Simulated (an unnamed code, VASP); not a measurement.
## Two plane-wave programs on Re

POSCAR

```
Re
1.0
    0.0000000000      1.9848750000      1.9750000000
    1.9750000000      0.0000000000      1.9750000000
    1.9750000000      1.9848750000      0.0000000000
Re
1
Direct
    0.0000000000      0.0000000000      0.0000000000
```

File INCAR.step1:

```
SYSTEM = Re
PREC = Accurate
ENCUT = 520
ISMEAR = 0
SIGMA = 0.15
LREAL = .FALSE.
LASPH = .TRUE.
NELM = 80
NBANDS = 10
GGA = PE
ALGO = Normal
EDIFF = 1E-4
LWAVE = .TRUE.
LCHARG = .FALSE.
```

INCAR.step2

```
SYSTEM = Re
PREC = Accurate
ENCUT = 520
EDIFF = 1E-7
ISMEAR = 0
SIGMA = 0.15
LREAL = .FALSE.
LASPH = .TRUE.
NELM = 80
ALGO = Normal
ISIF = 2
LWAVE = .FALSE.
LCHARG = .TRUE.
METAGGA = R2SCAN
LMIXTAU = .TRUE.
LELF = .TRUE.
LVHAR = .TRUE.
NBANDS = 10
ISTART = 1
```

The input KPOINTS:

```
regular mesh
0
G
  20 20 20
  0 0 0
```

Input for the unnamed code:

```yaml
crystal:
  lattice:
    - [0.0, 1.984875, 1.975]
    - [1.975, 0.0, 1.975]
    - [1.975, 1.984875, 0.0]
  atoms:
    - { symbol: Re, position: [0.0, 0.0, 0.0] }
basis:
  ecutwfc: 500
kpoints:
  mp_grid: { grid: [20, 20, 20] }
hamiltonian:
  xc: r2scan
scf:
  occupations: { method: gaussian, width: 0.15 }
output:
  forces: true
  stress: true
  eigenvalues: true
```

Change from the starting cell: strain +0.0050 x Voigt [0, 1, 0, 0, 0, 0], atoms carried along.

Alike in both runs: task single point; functional r2SCAN; k mesh 20 × 20 × 20; occupations gaussian, width 0.15 eV; no spin polarisation.

|  | VASP | unnamed code |
| --- | --- | --- |
| version | VASP 6.6.1 | unnamed code |
| potentials or method | VASP PAW PBE potentials, release 64 (Re) | scalar-relativistic, plane waves, PAW |
| plane-wave cutoff (eV) | 520 | 500 |
| valence electrons in the cell | 7 | 15 |

The unnamed code gave:

```
gap on the k mesh at the Fermi level (eV)                     : none
pressure (GPa)                                                : -16.9
traceless stress, the component that is largest in VASP (GPa) : -0.89
```

Estimate VASP's values.

gap on the k mesh at the Fermi level (eV): none; pressure (GPa): -17.3; traceless stress, the component that is largest in VASP (GPa): -0.88.

VASP's potentials were made for PBE, not for r2SCAN. A gap of «none» marks a metal or a gap that the smearing closes. With one functional, cell and mesh, what is left measures potentials, basis and numerics. VASP's potentials hold 7 valence electrons a cell and the unnamed code's 15, so a difference there can come from the potentials and not from the codes.

Spin-orbit coupling is off throughout.

How long it took:

- unnamed code: 7.1 s of wall time on 1 thread of a virtual AMD Turin (Zen 5), started by `dft run input.yaml --threads 1 --pin off --max-ram 2560MiB --backend cpu --events-out ev --progress --plain --runs-dir out`.

Each time is that of a single run on a shared host, so it is rough. A time includes anything else that the run computed. The unnamed code was a development build.
